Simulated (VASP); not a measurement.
Input of a VASP 6.6.1 run:

INCAR

```
SYSTEM = HfB
ALGO = Normal ; EDIFF = 1E-6
ENCUT = 420 ; GGA = PE
GGA_COMPAT = .False. ; ISIF = 2
ISMEAR = -1 ; LASPH = .True.
LCHARG = .True. ; LELF = .True.
LREAL = Auto ; LVHAR = .True.
LWAVE = .False. ; NBANDS = 208
NELM = 120 ; PREC = Accurate
SIGMA = 0.02
```

Contents of KPOINTS:

```
k-points
0
Gamma
  3 3 3
  0 0 0
```

Contents of POSCAR:

```
HfB
1.0
    0.0000000000      6.9300000000      6.9300000000
    6.9300000000      0.0000000000      6.9300000000
    6.9300000000      6.9300000000      0.0000000000
B Hf
27 27
Direct
    0.1666666667      0.1666666667      0.1666666667
    0.0000000000      0.0000000000      0.0000000000
    0.0000000000      0.0000000000      0.6666666667
    0.0000000000      0.3333333333      0.0000000000
    0.0000000000      0.3333333333      0.3333333333
    0.0000000000      0.3333333333      0.6666666667
    0.0000000000      0.6666666667      0.0000000000
    0.0000000000      0.6666666667      0.3333333333
    0.0000000000      0.6666666667      0.6666666667
    0.3333333333      0.0000000000      0.0000000000
    0.3333333333      0.0000000000      0.3333333333
    0.3333333333      0.0000000000      0.6666666667
    0.3333333333      0.3333333333      0.0000000000
    0.3333333333      0.3333333333      0.3333333333
    0.3333333333      0.3333333333      0.6666666667
    0.3333333333      0.6666666667      0.0000000000
    0.3333333333      0.6666666667      0.3333333333
    0.3333333333      0.6666666667      0.6666666667
    0.6666666667      0.0000000000      0.0000000000
    0.6666666667      0.0000000000      0.3333333333
    0.6666666667      0.0000000000      0.6666666667
    0.6666666667      0.3333333333      0.0000000000
    0.6666666667      0.3333333333      0.3333333333
    0.6666666667      0.3333333333      0.6666666667
    0.6666666667      0.6666666667      0.0000000000
    0.6666666667      0.6666666667      0.3333333333
    0.6666666667      0.6666666667      0.6666666667
    0.1666666667      0.1666666667      0.5000000000
    0.1666666667      0.1666666667      0.8333333333
    0.1666666667      0.5000000000      0.1666666667
    0.1666666667      0.5000000000      0.5000000000
    0.1666666667      0.5000000000      0.8333333333
    0.1666666667      0.8333333333      0.1666666667
    0.1666666667      0.8333333333      0.5000000000
    0.1666666667      0.8333333333      0.8333333333
    0.5000000000      0.1666666667      0.1666666667
    0.5000000000      0.1666666667      0.5000000000
    0.5000000000      0.1666666667      0.8333333333
    0.5000000000      0.5000000000      0.1666666667
    0.5000000000      0.5000000000      0.5000000000
    0.5000000000      0.5000000000      0.8333333333
    0.5000000000      0.8333333333      0.1666666667
    0.5000000000      0.8333333333      0.5000000000
    0.5000000000      0.8333333333      0.8333333333
    0.8333333333      0.1666666667      0.1666666667
    0.8333333333      0.1666666667      0.5000000000
    0.8333333333      0.1666666667      0.8333333333
    0.8333333333      0.5000000000      0.1666666667
    0.8333333333      0.5000000000      0.5000000000
    0.8333333333      0.5000000000      0.8333333333
    0.8333333333      0.8333333333      0.1666666667
    0.8333333333      0.8333333333      0.5000000000
    0.8333333333      0.8333333333      0.8333333333
    0.0000000000      0.0000000000      0.3333333333
```

Potentials or basis: VASP PAW PBE potentials, release 64 (B, Hf_pv).

Command:

```sh
$ cat potpaw_PBE.64/B/POTCAR potpaw_PBE.64/Hf_pv/POTCAR > POTCAR
$ mpirun -np 1 vasp_std > vasp.out
```

Question: Predict the largest force.

Answer: 6.018 eV/Å.

Question: What does it give for the pressure?

Answer: 31.1 GPa.

Question: Estimate the band gap on the k mesh.

Answer: Zero (an odd number of electrons rules out a gap without spin polarisation).

Stress tensor (GPa, compression positive):
```
31.26  0.00  0.00
 0.00 31.26  0.00
 0.00  0.00 30.64
```

Caveat: spin-orbit coupling is left out, which moves the levels of the heavy elements.

Time and hardware: the PBE single point behind this (54 atoms in its input) took 71 min of wall time on one MPI rank of Intel Xeon 8259CL. The host was shared with other jobs.
